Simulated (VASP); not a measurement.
# Fe: single point with PBE

Crystal: Fe.

```
Fe
1.0
    -1.44326    1.44326    1.44326
     1.44326   -1.44326    1.44326
     1.44326    1.44326   -1.44326
Fe
1
Cartesian
  0.0000 0.0000 0.0000
```

```yaml
Program: VASP 6.6.1
Task: single point
Functional: PBE
Potentials_or_basis: VASP PAW PBE potentials, release 64 (Fe)
Cutoff: 600 eV
k_mesh: 12 × 12 × 12
Occupations: fermi-dirac, width 0.0612256 eV
Spin: no spin polarisation
```

```yaml
Pressure: -26.5 GPa
Band_gap_on_the_k_mesh: zero (bands 4 and 5 overlap by 1.75 eV)
```

Levels at points of the mesh, in eV from the Fermi level:
```csv
k point,band 1,band 2,band 3,band 4,band 5,band 6,band 7,band 8
"(0.00, 0.00, 0.00)",-8.09,-1.47,-1.47,-1.47,-0.03,-0.03,24.29,24.29
"(0.50, 0.00, 0.00)",-4.12,-2.53,-0.06,0.16,0.51,1.10,7.32,17.84
"(0.50, 0.50, 0.50)",-3.80,-3.80,0.84,0.84,0.84,9.60,9.60,9.60
```

Wall time 8.1 s on 1 thread of Intel(R) Xeon(R) Processor (Emerald Rapids), with other jobs on the host, peak memory 0.13 GiB.

Caveat: the cell stands under tension; the run has no spin polarisation. Spin polarisation is off, so any magnetic state and its effect on volume and gap are missing.
